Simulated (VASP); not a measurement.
Set up this calculation in VASP 6.6.1, as the native input.

```yaml
Task: single point
Functional: r2SCAN
Potentials_or_basis: VASP PAW PBE potentials, release 64 (Hg, Li_sv)
Cutoff: 830 eV
k_mesh: 5 × 5 × 5
Occupations: fermi-dirac, width 0.025 eV
Spin: no spin polarisation
Dipole_correction: no
Further_INCAR_settings: ALGO = Normal; EDIFF = 1e-06; NBANDS = 16
```

Crystal: Li2Hg.

```
Hg Li
1.0
     0.00000    3.07400    3.07400
     3.07400    0.00000    3.07400
     3.07400    3.07400    0.00000
Hg Li
1 2
Cartesian
  0.0000 0.0000 0.0000
  1.5370 1.5370 1.5370
  4.6110 4.6110 4.6110
```

The input as run:

POSCAR

```
Li2Hg
1.0
    0.0000000000      3.0740010000      3.0740010000
    3.0740010000      0.0000000000      3.0740010000
    3.0740010000      3.0740010000      0.0000000000
Hg Li
1 2
Direct
    0.0000000000      0.0000000000      0.0000000000
    0.2500000000      0.2500000000      0.2500000000
    0.7500000000      0.7500000000      0.7500000000
```

INCAR.step1

```
PREC = Accurate ; ENCUT = 830
ISMEAR = -1 ; SIGMA = 0.025
LREAL = False ; LASPH = True
NELM = 120 ; NBANDS = 16
GGA = PE ; ALGO = Normal
EDIFF = 1E-5 ; LWAVE = True
LCHARG = False ; GGA_COMPAT = False
```

INCAR.step2

```
PREC = Accurate ; ENCUT = 830
EDIFF = 1E-6 ; ISMEAR = -1
SIGMA = 0.025 ; LREAL = False
LASPH = True ; NELM = 120
ALGO = Normal ; ISIF = 2
LWAVE = False ; LCHARG = True
METAGGA = R2SCAN ; LMIXTAU = True
LELF = True ; LVHAR = True
NBANDS = 16 ; ISTART = 1
GGA_COMPAT = False
```

KPOINTS

```
regular mesh
0
Gamma
  5 5 5
```

Potentials or basis: VASP PAW PBE potentials, release 64 (Hg, Li_sv).

Launch:

```bash
$ cat potpaw_PBE.64/Hg/POTCAR potpaw_PBE.64/Li_sv/POTCAR > POTCAR
$ cp INCAR.step1 INCAR
$ mpirun -np 1 vasp_std > vasp.out
$ cp INCAR.step2 INCAR
$ mpirun -np 1 vasp_std > vasp.out
```

It gave:

```json
{
 "Pressure": "2.9 GPa",
 "Band gap on the k mesh": "zero (bands 9 and 10 overlap by 5.41 eV)"
}
```

Caveat: the PAW data sets were made with another functional, which shifts forces and pressure a little; spin-orbit coupling is left out, which moves the levels of the heavy elements.

It took 2.3 min on 1 thread of Intel Xeon 8481C (shared host), peak memory 0.29 GiB.
